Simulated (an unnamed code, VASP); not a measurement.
## TaN: VASP beside the unnamed code

The input POSCAR:

```
TaN
1.0
    2.9766623284      0.0000000000      0.0000000000
   -1.4883311642      2.5778651949      0.0000000000
    0.0000000000      0.0000000000      2.9209385612
Ta N
1 1
Direct
    0.0000000000      0.0000000000      0.5000000000
    0.6666666667      0.3333333333      0.0000000000
```

File INCAR.step1:

```
ALGO = Normal
EDIFF = 1E-5
ENCUT = 640
GGA = PE
GGA_COMPAT = F
ISIF = 2
ISMEAR = -1
KPAR = 8
LASPH = T
LREAL = F
LWAVE = T
NBANDS = 15
NELM = 120
PREC = Accurate
SIGMA = 0.05
```

INCAR.step2

```
AEXX = 0.25
ALGO = Normal
EDIFF = 1E-6
ENCUT = 640
GGA = PE
GGA_COMPAT = F
ISIF = 2
ISMEAR = -1
ISTART = 1
KPAR = 8
LASPH = T
LCHARG = T
LHFCALC = T
LREAL = F
LVHAR = T
LWAVE = F
NBANDS = 15
NELM = 120
PREC = Accurate
PRECFOCK = Normal
SIGMA = 0.05
```

KPOINTS

```
k-points
0
Gamma
  6 6 4
```

input.yaml

```yaml
crystal:
  lattice:
    - [2.9766623284, 0.0, 0.0]
    - [-1.4883311642, 2.5778651949, 0.0]
    - [0.0, 0.0, 2.9209385612]
  atoms:
    - { symbol: Ta, position: [0.0, 0.0, 0.5] }
    - { symbol: "N", position: [0.6666666667, 0.3333333333, 0.0] }
hamiltonian:
  xc: pbe0
  pseudopotentials: { kind: paw }
kpoints:
  mp_grid: { grid: [6, 6, 4] }
scf:
  occupations: { method: fermi_dirac, width: 0.05 }
output:
  forces: true
  stress: true
  eigenvalues: true
```

Alike in both runs: task single point; functional PBE0; k mesh 6 × 6 × 4; occupations fermi-dirac, width 0.05 eV; no spin polarisation.

```csv
,VASP,unnamed code
version,VASP 6.6.1,unnamed code
potentials or method,"VASP PAW PBE potentials, release 64 (Ta_pv, N)",unnamed-code PAW
plane-wave cutoff (eV),640,420
valence electrons in the cell,16,18
```

VASP gave:

| Item | Value |
| --- | --- |
| gap on the k mesh at the Fermi level (eV) | none |
| pressure (GPa) | -16.8 |
| traceless stress, the component that is largest in VASP (GPa) | 1.38 |

Problem. Estimate the unnamed code's values.

Solution. gap on the k mesh at the Fermi level (eV): none; pressure (GPa): -16.0; traceless stress, the component that is largest in VASP (GPa): 1.28.

A gap of «none» marks a metal or a gap that the smearing closes. VASP's potentials hold 16 valence electrons a cell and the unnamed code's 18, so a difference there can come from the potentials and not from the codes.

The k mesh is coarse, so the values compare programs but aren't converged. Neither program's run includes spin-orbit coupling.

Cost of the runs:

|  | VASP | unnamed code |
| --- | --- | --- |
| wall time | not given | 9.8 s |
| run on | 8 cores (one MPI rank each) | 2 threads |
| processor | Intel Xeon 6975P-C (Granite Rapids) | Intel Xeon Platinum 8488C (Sapphire Rapids) |
| launch command | `mpirun -np 8 vasp_std > vasp.out` | `dft run input.yaml --threads 2 --pin off --max-ram 5632MiB --backend cpu --events-out ev --progress --plain --runs-dir out` |

Each time is that of a single run on a shared host, so it is rough. A time includes anything else that the run computed. The unnamed code was a development build. These times show the scale of the cost.
